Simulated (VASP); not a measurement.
CdHg2S3, 6 atoms in the cell. Symmetry: I-4m2, No. 119, tetragonal system. Conventional cell: a = 4.224 Å, b = 4.224 Å, c = 17.882 Å, α = 90.00°, β = 90.00°, γ = 90.00°. Cd (site symmetry -4m2) has 4 S at 2.57 Å within 3.4 Å. Hg (site symmetry 2mm) has 4 S at 2.59 Å within 3.4 Å. S (site symmetry 2mm) has 2 Cd at 2.57 Å and 2 Hg at 2.59 Å within 3.4 Å. S (site symmetry -4m2) has 4 Hg at 2.59 Å within 3.4 Å. 

- Program: VASP 6.6.1
- Task: single point
- Functional: PBE
- Potentials or basis: VASP PAW PBE potentials, release 64 (Cd, Hg, S)
- Cutoff: 520 eV
- k mesh: 12 × 12 × 12
- Occupations: gaussian, width 0.1 eV
- Spin: no spin polarisation
- Dipole correction: no
- Further INCAR settings: ALGO = Normal; EDIFF = 1e-06; NBANDS = 36

Potentials or basis: VASP PAW PBE potentials, release 64 (Cd, Hg, S).

Launch:

```console
$ cat potpaw_PBE.64/Cd/POTCAR potpaw_PBE.64/Hg/POTCAR potpaw_PBE.64/S/POTCAR > POTCAR
$ mpirun -np 1 vasp_std > vasp.out
```

Hardware: 1 thread of Intel Xeon 8259CL, with other jobs on the host.

Question: How long does it take, and how much memory?

Answer: Wall time 95 min on 1 thread of Intel Xeon 8259CL, with other jobs on the host, peak memory 1.3 GiB. Counts: scf iterations 14, k points 163.
